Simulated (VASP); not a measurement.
# HoGeF4 (P4/mmm) in VASP: notebook

HoGeF4 is run at these levels: PBE; tasks: single point.

Everything below comes from runs of VASP 6.6.1. Logs are shortened: lines on timing, memory, paths and dates and some standing lists are left out, and cuts for length are marked.

## Step 1: The cell of the first run

The structure is tetragonal, space group P4/mmm (No. 123). The conventional cell has a = 3.985 Å, b = 3.985 Å, c = 5.763 Å, α = 90.00°, β = 90.00°, γ = 90.00°. Within 3.1 Å of Ho (site symmetry 4/mmm) lie 8 F at 2.36 Å and 2 Ge at 2.88 Å. Within 3.4 Å of Ge (site symmetry 4/mmm) lie 8 F at 2.57 Å and 2 Ho at 2.88 Å. Within 3.1 Å of F (site symmetry 2mm) lie 2 Ho at 2.36 Å and 5 F at 2.53 to 2.82 Å and 2 Ge at 2.57 Å.

The cell was generated, and may not be a known phase.

## Step 2: Single point, PBE

Input file INCAR:

```
SYSTEM = HoGeF4
ALGO = All
EDIFF = 1E-6
ENCUT = 800
GGA = PE
GGA_COMPAT = .False.
ISEARCH = 1
ISIF = 2
ISMEAR = 0
KPAR = 4
LASPH = .True.
LCHARG = .True.
LMAXMIX = 6
LREAL = .False.
LVHAR = .True.
LWAVE = .False.
NBANDS = 40
NELM = 300
PREC = Accurate
SIGMA = 0.1
```

Input file KPOINTS:

```
k-points
0
Gamma
  10 10 8
  0 0 0
```

Input file POSCAR:

```
HoGeF4
1.0
    3.9851413298      0.0000000000      0.0000000000
    0.0000000000      3.9851413298      0.0000000000
    0.0000000000      0.0000000000      5.7625042071
Ho Ge F
1 1 4
Direct
    0.0000000000      0.0000000000      0.5000000000
    0.0000000000      0.0000000000      0.0000000000
    0.0000000000      0.5000000000      0.7196860096
    0.5000000000      0.0000000000      0.7196860096
    0.0000000000      0.5000000000      0.2803139904
    0.5000000000      0.0000000000      0.2803139904
```

Potentials or basis: VASP PAW PBE potentials, release 64 (Ho, Ge_d, F).

Command:

```
> cat potpaw_PBE.64/Ho/POTCAR potpaw_PBE.64/Ge_d/POTCAR potpaw_PBE.64/F/POTCAR > POTCAR
> mpirun -np 4 vasp_std > vasp.out
```

OUTCAR:

```text
SYSTEM = HoGeF4
   EDIFF = 1E-6
   ENCUT = 800
   GGA = PE
   ISIF = 2
   ISMEAR = 0
   LASPH = .True.
   LREAL = .False.
   NELM = 300
   PREC = Accurate

 ion  position               nearest neighbor table
   1  0.000  0.000  0.500-   3 2.36   4 2.36   5 2.36   6 2.36   3 2.36   5 2.36   4 2.36   6 2.36
                             2 2.88   2 2.88
   2  0.000  0.000  0.000-   1 2.88   1 2.88
   3  0.000  0.500  0.720-   1 2.36   1 2.36
   4  0.500  0.000  0.720-   1 2.36   1 2.36
   5  0.000  0.500  0.280-   1 2.36   1 2.36
   6  0.500  0.000  0.280-   1 2.36   1 2.36

  LATTYP: Found a simple tetragonal cell.
 ALAT       =     3.9851413298
 C/A-ratio  =     1.4459974516

  Lattice vectors:

 A1 = (   3.9851413298,   0.0000000000,   0.0000000000)
 A2 = (   0.0000000000,   3.9851413298,   0.0000000000)
 A3 = (   0.0000000000,   0.0000000000,   5.7625042071)

Analysis of symmetry for initial positions (statically):
=====================================================================
 Subroutine PRICEL returns:
 Original cell was already a primitive cell.

 Routine SETGRP: Setting up the symmetry group for a
 simple tetragonal supercell.

 Subroutine GETGRP returns: Found 16 space group operations
 (whereof 16 operations were pure point group operations)
 out of a pool of 16 trial point group operations.

The static configuration has the point symmetry D_4h.

Analysis of symmetry for dynamics (positions and initial velocities):
=====================================================================
 Subroutine PRICEL returns:
 Original cell was already a primitive cell.

 Routine SETGRP: Setting up the symmetry group for a
 simple tetragonal supercell.

 Subroutine GETGRP returns: Found 16 space group operations
 (whereof 16 operations were pure point group operations)
 out of a pool of 16 trial point group operations.

The dynamic configuration has the point symmetry D_4h.

 Subroutine INISYM returns: Found 16 space group operations
 (whereof 16 operations are pure point group operations),
 and found     1 'primitive' translations

----------------------------------------------------------------------------------------

                                     Primitive cell

  volume of cell :      91.5164

  direct lattice vectors                    reciprocal lattice vectors
     3.985141330  0.000000000  0.000000000     0.250932129  0.000000000  0.000000000
     0.000000000  3.985141330  0.000000000     0.000000000  0.250932129  0.000000000
     0.000000000  0.000000000  5.762504207     0.000000000  0.000000000  0.173535665

  length of vectors
     3.985141330  3.985141330  5.762504207     0.250932129  0.250932129  0.173535665

  position of ions in fractional coordinates (direct lattice)
     0.000000000  0.000000000  0.500000000
     0.000000000  0.000000000  0.000000000
     0.000000000  0.500000000  0.719686010
     0.500000000  0.000000000  0.719686010
     0.000000000  0.500000000  0.280313990
     0.500000000  0.000000000  0.280313990

  ion indices of the primitive-cell ions
   primitive index   ion index
                 1           1
                 2           2
                 3           3
                 4           4
                 5           5
                 6           6

----------------------------------------------------------------------------------------

 KPOINTS: k-points

Automatic generation of k-mesh.
 Grid dimensions read from file:
 generate k-points for:   10   10    8

 Generating k-lattice:

  Cartesian coordinates                     Fractional coordinates (reciprocal lattice)
     0.025093213  0.000000000  0.000000000     0.100000000  0.000000000  0.000000000
     0.000000000  0.025093213  0.000000000     0.000000000  0.100000000  0.000000000
     0.000000000  0.000000000  0.021691958     0.000000000  0.000000000  0.125000000

  Length of vectors
     0.025093213  0.025093213  0.021691958

  Shift w.r.t. Gamma in fractional coordinates (k-lattice)
     0.000000000  0.000000000  0.000000000

 Subroutine IBZKPT returns following result:
 ===========================================

 Found    105 irreducible k-points:

 Following reciprocal coordinates:
            Coordinates               Weight
  0.000000  0.000000  0.000000      1.000000
  0.100000  0.000000  0.000000      4.000000
  0.200000  0.000000  0.000000      4.000000
  0.300000  0.000000  0.000000      4.000000
  0.400000  0.000000  0.000000      4.000000
  0.500000  0.000000  0.000000      2.000000
[... 16 lines left out ...]
  0.100000  0.000000  0.125000      8.000000
  0.200000  0.000000  0.125000      8.000000
 [... further k-points ...]
   k-points           NKPTS =    105   k-points in BZ     NKDIM =    105   number of bands    NBANDS=     40
   number of dos      NEDOS =    301   number of ions     NIONS =      6
   total plane-waves  NPLWV =  86400
   dimension x,y,z NGX =    40 NGY =   40 NGZ =   54
   dimension x,y,z NGXF=    80 NGYF=   80 NGZF=  108
   ions per type =               1   1   4
   NGX,Y,Z   is equivalent  to a cutoff of  16.69, 16.69, 15.58 a.u.
   NGXF,Y,Z  is equivalent  to a cutoff of  33.37, 33.37, 31.16 a.u.
 SYSTEM =  HoGeF4
   PREC   = accura    normal or accurate (medium, high low for compatibility)
   ISTART =      0    job   : 0-new  1-cont  2-samecut
   ICHARG =      2    charge: 1-file 2-atom 10-const
   ISPIN  =      1    spin polarized calculation?
   LNONCOLLINEAR =      F non collinear calculations
   LSORBIT =      F    spin-orbit coupling
   LASPH  =      T    aspherical Exc in radial PAW
   ENCUT  =  800.0 eV  58.80 Ry    7.67 a.u.   9.19  9.19 13.29*2*pi/ulx,y,z
   NELM   =    300;   NELMIN=  2; NELMDL= -5     # of ELM steps
   EDIFF  = 0.1E-05   stopping-criterion for ELM
   LREAL  =      F    real-space projection
   EDIFFG = 0.1E-04   stopping-criterion for IOM
   NSW    =      0    number of steps for IOM
   IBRION =     -1    ionic relax: 0-MD 1-quasi-New 2-CG
   NFREE  =      0    steps in history (QN), initial steepest desc. (CG)
   ISIF   =      2    stress and relaxation
   ISYM   =      2    0-nonsym 1-usesym 2-fastsym
   POTIM  = 0.5000    time-step for ionic-motion
   TEBEG  =    0.0;   TEEND  =   0.0 temperature during run
   PSTRESS=    0.0 pullay stress
   NELECT =      63.0000    total number of electrons
   NUPDOWN=      -1.0000    fix difference up-down
   EMIN   =  10.00;   EMAX   =-10.00  energy-range for DOS
   EFERMI =   0.00;   METHOD = LEGACY
   ISMEAR =     0;   SIGMA  =   0.10  broadening in eV -4-tet -1-fermi 0-gaus
   EFERMI_NEDOS =   21; number of points for ismear=-14 and -15
   IALGO  =     58    algorithm
   IMIX   =      4    mixing-type and parameters
     AMIX     =   0.40;   BMIX     =  1.00
     AMIX_MAG =   1.60;   BMIX_MAG =  1.00
  volume/ion in A,a.u.               =      15.25       102.93
  Fermi-wavevector in a.u.,A,eV,Ry     =   1.445513  2.731624 28.429494  2.089509
  Thomas-Fermi vector in A             =   2.563687
   LORBIT       =      0    0 simple, 1 ext, 2 COOP (PROOUT), +10 PAW based schemes
   GGA     = PE    functional components
   LHFCALC =     F    Hartree Fock is set to
   AEXX    =    0.0000 exact exchange contribution
   IVDW    =     0    specifies the selected vdW correction
   LEPSILON=     F    determine dielectric tensor
   LRPA    =     F    only Hartree local field effects (RPA)
 non-spin polarized calculation
 Gauss-broadening in eV      SIGMA  =   0.10
  energy-cutoff  :      800.00
  volume of cell :       91.52
 maximum number of plane-waves:      4730
 NGX is ok and might be reduce to    40

 number of electron      63.0000013 magnetization

 Free energy of the ion-electron system (eV)
  ---------------------------------------------------
  ext. energy  EPLUGINS =         0.00000000
  ---------------------------------------------------
  free energy    TOTEN  =       -31.56205560 eV

  energy without entropy =      -31.38992638  energy(sigma->0) =      -31.47599099

 E-fermi :   2.6954     XC(G=0):  -9.6634

 val. band max:        2.6905934830   @ k =   0.5000   0.0000   0.5000
 cond. band min:       2.6909583212   @ k =   0.1000   0.0000   0.5000
 fundamental gap:      0.0003648382
 Fermi energy:         2.6953615032

 k-point     1 :       0.0000    0.0000    0.0000
  band No.  band energies     occupation
      1     -43.7471      2.00000
      2     -23.9774      2.00000
      3     -23.9684      2.00000
      4     -23.8651      2.00000
      5     -23.8651      2.00000
      6     -23.8547      2.00000
[... 32 lines left out ...]
     39       8.4692      0.00000
     40       9.9855      0.00000

 k-point     2 :       0.1000    0.0000    0.0000
  band No.  band energies     occupation
      1     -43.7464      2.00000
      2     -23.9767      2.00000
      3     -23.9685      2.00000
      4     -23.8664      2.00000
      5     -23.8651      2.00000
      6     -23.8546      2.00000
[... 32 lines left out ...]
     39       8.5955      0.00000
     40      10.2907      0.00000

 k-point     3 :       0.2000    0.0000    0.0000
  band No.  band energies     occupation
      1     -43.7447      2.00000
      2     -23.9750      2.00000
      3     -23.9687      2.00000
      4     -23.8698      2.00000
      5     -23.8650      2.00000
      6     -23.8543      2.00000
[... 32 lines left out ...]
     39       8.9078      0.00000
     40      10.2306      0.00000

 k-point     4 :       0.3000    0.0000    0.0000
  band No.  band energies     occupation
      1     -43.7426      2.00000
      2     -23.9728      2.00000
      3     -23.9690      2.00000
      4     -23.8738      2.00000
      5     -23.8650      2.00000
      6     -23.8539      2.00000
[... 32 lines left out ...]
     39       9.5785      0.00000
     40       7.7605      0.00000
[... 772 lines left out ...]
     39       8.8870      0.00000
     40      10.0679      0.00000

 k-point    23 :       0.1000    0.0000    0.1250
  band No.  band energies     occupation
      1     -43.7464      2.00000
      2     -23.9766      2.00000
      3     -23.9685      2.00000
      4     -23.8665      2.00000
      5     -23.8651      2.00000
      6     -23.8564      2.00000
[... 32 lines left out ...]
     39       8.9644      0.00000
     40      10.1545      0.00000

 k-point    24 :       0.2000    0.0000    0.1250
  band No.  band energies     occupation
      1     -43.7447      2.00000
      2     -23.9749      2.00000
      3     -23.9687      2.00000
      4     -23.8700      2.00000
      5     -23.8651      2.00000
      6     -23.8560      2.00000
[... 32 lines left out ...]
     39       9.2104      0.00000
     40      10.1926      0.00000

 [... further k-points ...]

------------------------ aborting loop because EDIFF is reached ----------------------------------------

  FORCE on cell =-STRESS in cart. coord.  units (eV):
  Direction    XX          YY          ZZ          XY          YZ          ZX
  --------------------------------------------------------------------------------------
  -------------------------------------------------------------------------------------
  Total       -0.8325870     -0.8325870      3.7363045      0.0000000      0.0000000      0.0000000
  in kB      -14.5761050    -14.5761050     65.4115041      0.0000000      0.0000000      0.0000000
  external PRESSURE =      12.0864314 kB  Pullay stress =       0.0000000 kB

 VOLUME and BASIS-vectors are now :
 -----------------------------------------------------------------------------
  energy-cutoff  :      800.00
  volume of cell :       91.52
      direct lattice vectors                 reciprocal lattice vectors
     3.985141330  0.000000000  0.000000000     0.250932129  0.000000000  0.000000000
     0.000000000  3.985141330  0.000000000     0.000000000  0.250932129  0.000000000
     0.000000000  0.000000000  5.762504207     0.000000000  0.000000000  0.173535665

 POSITION                                       TOTAL-FORCE (eV/Angst)
 -----------------------------------------------------------------------------------
      0.00000      0.00000      2.88125        -0.000000     -0.000000      0.000000
      0.00000      0.00000      0.00000        -0.000000     -0.000000      0.000000
      0.00000      1.99257      4.14719        -0.000000     -0.000000      0.889248
      1.99257      0.00000      4.14719         0.000000     -0.000000      0.889248
      0.00000      1.99257      1.61531        -0.000000      0.000000     -0.889248
      1.99257      0.00000      1.61531        -0.000000      0.000000     -0.889248
 -----------------------------------------------------------------------------------
    total drift:                                0.000000      0.000000      0.000000

  FREE ENERGIE OF THE ION-ELECTRON SYSTEM (eV)
  ---------------------------------------------------
  free  energy   TOTEN  =       -31.5620556013 eV

  energy  without entropy=      -31.3899129303  energy(sigma->0) =      -31.47598427
```

It took 19 min on 4 MPI ranks of Intel Xeon Platinum 8259CL at 2.50GHz (Skylake/Cascade Lake), shared host; peak memory 1.4 GiB.

Results:

```yaml
Free_energy: -31.5621 eV
Pressure: 1.2 GPa
Largest_force: 0.889 eV/Å
Band_gap_on_the_k_mesh: zero (an odd number of electrons rules out a gap without spin polarisation)
```

Forces in eV/Å, atoms in the order of the input:
```
Ho   0.000  0.000  0.000
Ge   0.000  0.000  0.000
F    0.000  0.000  0.889
F    0.000  0.000  0.889
F    0.000  0.000 -0.889
F    0.000  0.000 -0.889
```

Stress tensor (GPa, compression positive):
```
-1.46  0.00  0.00
 0.00 -1.46  0.00
 0.00  0.00  6.54
```

Caveat: the stress differs along the axes, from -1 to 7 GPa; spin-orbit coupling is left out, which moves the levels of the heavy elements; an odd number of electrons without spin polarisation forces a metal; a magnetic or distorted state may lie lower; the run has no spin polarisation; semilocal functionals describe open f shells poorly, which spoils levels, moments and volumes.

## Step 3: Single point, PBE

Input file INCAR:

```
SYSTEM = HoGeF4
  PREC = Accurate
  ENCUT = 800
  EDIFF = 1E-6
  ISMEAR = 0
  SIGMA = 0.1
  LREAL = .FALSE.
  LASPH = .TRUE.
  NELM = 300
  ALGO = All
  ISIF = 2
  LWAVE = .FALSE.
  LCHARG = .FALSE.
  GGA = PE
  NBANDS = 40
  GGA_COMPAT = .FALSE.
  LMAXMIX = 6
  ISEARCH = 1
  KPAR = 4
```

Input file KPOINTS:

```
regular mesh
0
G
  4 4 4
  0 0 0
```

Input file POSCAR:

```
HoGeF4
1.0
    3.9818612808      0.0000000000      0.0000000000
    0.0000000000      3.9818612808      0.0000000000
    0.0000000000      0.0000000000      5.7786215191
Ho Ge F
1 1 4
Direct
    0.0000000000      0.0000000000      0.5000000000
    0.0000000000      0.0000000000      0.0000000000
    0.0000000000      0.5000000000      0.7200064119
    0.5000000000      0.0000000000      0.7200064119
    0.0000000000      0.5000000000      0.2799935881
    0.5000000000      0.0000000000      0.2799935881
```

Potentials or basis: VASP PAW PBE potentials, release 64 (Ho, Ge_d, F).

Command:

```
> cat potpaw_PBE.64/Ho/POTCAR potpaw_PBE.64/Ge_d/POTCAR potpaw_PBE.64/F/POTCAR > POTCAR
> mpirun -np 4 vasp_std > vasp.out
```

Wall time 2.8 min (4 MPI ranks of AMD EPYC 7R13 (Zen 3), shared host); peak memory 0.44 GiB.

The run converged. Its results:

```
Free energy            : -31.5797 eV
Pressure               : 1.0 GPa
Largest force          : 0.860 eV/Å
Band gap on the k mesh : zero (an odd number of electrons rules out a gap without spin polarisation)
```

Forces in eV/Å, atoms in the order of the input:
```
Ho   0.000  0.000  0.000
Ge   0.000  0.000  0.000
F    0.000  0.000  0.860
F    0.000  0.000  0.860
F    0.000  0.000 -0.860
F    0.000  0.000 -0.860
```

Stress tensor (GPa, compression positive):
```
-1.48  0.00  0.00
 0.00 -1.48  0.00
 0.00  0.00  6.09
```

Levels at points of the mesh, in eV from the Fermi level:
```tsv
k point	band 27	band 28	band 29	band 30	band 31	band 32	band 33	band 34	band 35	band 36
(0.00, 0.00, 0.00)	-0.21	-0.14	-0.14	-0.12	0.01	0.02	0.02	1.31	2.13	2.13
(0.50, 0.00, 0.00)	-0.28	-0.17	-0.17	-0.14	-0.10	0.01	0.04	0.88	2.34	2.47
(0.50, 0.50, 0.00)	-0.32	-0.15	-0.15	-0.14	-0.06	-0.06	0.12	1.11	1.11	2.48
(0.00, 0.00, 0.50)	-0.87	-0.21	-0.14	-0.14	-0.01	0.00	0.02	0.02	2.11	2.11
(0.50, 0.00, 0.50)	-0.17	-0.16	-0.13	-0.05	0.00	0.02	0.07	0.08	0.91	2.31
(0.50, 0.50, 0.50)	-0.15	-0.15	-0.14	-0.05	-0.05	0.03	0.12	0.71	1.02	1.02
```

Caveat: the k points lie up to 0.39 Å⁻¹ apart, too coarse for converged energies and pressures of a metal; spin-orbit coupling is left out, which moves the levels of the heavy elements; an odd number of electrons without spin polarisation forces a metal; a magnetic or distorted state may lie lower; the run has no spin polarisation; semilocal functionals describe open f shells poorly, which spoils levels, moments and volumes. With open d or f shells a metallic result of PBE can be an artefact of self-interaction; +U or a hybrid may open a gap.
